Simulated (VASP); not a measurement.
Set up this calculation in VASP 6.6.1, as the native input.

| Quantity | Value |
| --- | --- |
| Task | single point |
| Functional | PBE |
| Potentials or basis | VASP PAW PBE potentials, release 64 (Pd) |
| Cutoff | 400 eV |
| k mesh | 8 × 8 × 8 |
| Occupations | gaussian, width 0.1 eV |
| Spin | no spin polarisation |
| Dipole correction | no |
| Further INCAR settings | ALGO = Normal; EDIFF = 1e-06; NBANDS = 28 |

The structure of Pd lies in POSCAR:

```
Pd
1.0
    4.8657922000      0.0000000000      0.0000000000
    0.0000000000      4.8657922000      0.0000000000
    0.0000000000      0.0000000000      4.8657922000
Pd
4
Direct
    0.1482295200      0.1482295200      0.1482295200
    0.3517704800      0.8517704800      0.6482295200
    0.6482295200      0.3517704800      0.8517704800
    0.8517704800      0.6482295200      0.3517704800
```

The input as run:

INCAR

```
SYSTEM = Pd
PREC     = Accurate       ! precision mode
ENCUT    = 400            ! plane-wave cutoff, eV
EDIFF    = 1E-6           ! SCF threshold, eV
ISMEAR   = 0              ! smearing method
SIGMA    = 0.1            ! smearing width, eV
LREAL    = .False.        ! projectors in reciprocal space
LASPH    = .True.         ! aspherical terms in the spheres
NELM     = 120            ! most SCF steps
ALGO     = Normal         ! electronic algorithm
ISIF     = 2              ! what is computed and relaxed
LWAVE    = .False.        ! write WAVECAR
LCHARG   = .False.        ! write CHGCAR
GGA      = PE             ! functional
NBANDS   = 28             ! bands
GGA_COMPAT= .False.
```

KPOINTS

```
Automatic mesh
0
Gamma
  8 8 8
  0 0 0
```

Potentials or basis: VASP PAW PBE potentials, release 64 (Pd).

Launch:

```sh
$ cat potpaw_PBE.64/Pd/POTCAR > POTCAR
$ mpirun -np 1 vasp_std > vasp.out
```

Results of the run:

* Pressure: -14.6 GPa
* Largest force: 0.184 eV/Å
* Band gap on the k mesh: zero (bands 20 and 21 overlap by 0.04 eV)

Wall time 44 s on 1 thread of AMD EPYC 7R13 Processor (Zen 3), on a shared host, peak memory 0.19 GiB.
